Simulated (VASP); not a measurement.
Input of a VASP 6.6.1 run:

Contents of INCAR:

```
SYSTEM = LiTlS2
PREC = Accurate
ENCUT = 750
EDIFF = 1E-6
ISMEAR = 0
SIGMA = 0.01
LREAL = .FALSE.
LASPH = .TRUE.
NELM = 120
ALGO = Normal
ISIF = 2
LWAVE = .FALSE.
LCHARG = .FALSE.
GGA = CA
NBANDS = 22
GGA_COMPAT = .FALSE.
```

File KPOINTS:

```
Automatic mesh
0
G
  6 6 4
  0 0 0
```

Contents of POSCAR:

```
LiTlS2
1.0
    4.0667718546      0.0000000000      0.0000000000
    0.0000000000      4.0667718546      0.0000000000
    0.0000000000      0.0000000000      5.7187778110
Li S Tl
1 2 1
Direct
    0.0000000000      0.0000000000      0.0000000000
    0.0000000000      0.5000000000      0.2309016903
    0.5000000000      0.0000000000      0.7690983097
    0.5000000000      0.5000000000      0.5000000000
```

Potentials or basis: VASP PAW LDA potentials, release 64 (Li_sv, S, Tl_d).

Command:

```console
$ cat potpaw_LDA.64/Li_sv/POTCAR potpaw_LDA.64/S/POTCAR potpaw_LDA.64/Tl_d/POTCAR > POTCAR
$ mpirun -np 1 vasp_std > vasp.out
```

**Question.** Predict the pressure.

**Answer.** -2.4 GPa.

**Question.** Estimate the largest force.

**Answer.** 0.060 eV/Å.

Forces in eV/Å, atoms in the order of the input:
```
Li   0.000  0.000  0.000
S    0.000  0.000  0.060
S    0.000  0.000 -0.060
Tl   0.000  0.000  0.000
```

The LDA single point behind this (4 atoms in its input) took 87 s of wall time on one MPI rank of Intel Xeon 8481C. The host was shared with other jobs.
